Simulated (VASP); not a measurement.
Here is a VASP 6.6.1 calculation.

Contents of INCAR:

```
PREC = Accurate ; ENCUT = 500
EDIFF = 1E-6 ; ISMEAR = 0
SIGMA = 0.15 ; LREAL = F
LASPH = T ; NELM = 120
ALGO = Normal ; ISIF = 2
LWAVE = F ; LCHARG = F
GGA = PE ; NBANDS = 26
GGA_COMPAT = F
```

Contents of KPOINTS:

```
Automatic mesh
0
Gamma
  4 4 3
```

POSCAR

```
Ga2SiS
1.0
    4.0028910001      0.0000000031      0.0000000000
   -2.0014455027      3.4666052931      0.0000000000
    0.0000000000      0.0000000000      6.6785316773
Ga Si S
2 1 1
Direct
    0.3333333333      0.6666666667      0.1614533236
    0.6666666667      0.3333333333      0.7470758840
    0.6666666667      0.3333333333      0.1130375893
    0.0000000000      0.0000000000      0.6045312031
```

Potentials or basis: VASP PAW PBE potentials, release 64 (Ga_d, Si, S).

Command:

```console
$ cat potpaw_PBE.64/Ga_d/POTCAR potpaw_PBE.64/Si/POTCAR potpaw_PBE.64/S/POTCAR > POTCAR
$ mpirun -np 1 vasp_std > vasp.out
```

Q: Predict the pressure.

A: 0.2 GPa.

Q: Estimate the largest force.

A: 0.020 eV/Å.

Q: Predict the band gap on the k mesh.

A: Zero (bands 18 and 19 overlap by 0.03 eV).

Forces on the atoms (eV/Å):
```
Ga   0.000  0.000 -0.020
Ga   0.000  0.000 -0.009
Si   0.000  0.000  0.014
S    0.000  0.000  0.016
```

Caveat: the k points lie up to 0.45 Å⁻¹ apart; semilocal functionals underestimate gaps, and a narrow one can read as zero.

Cost: the PBE single point behind this (4 atoms in its input) took 26 s on one MPI rank of Intel Xeon 8481C. The host was shared with other jobs, which can slow a run.
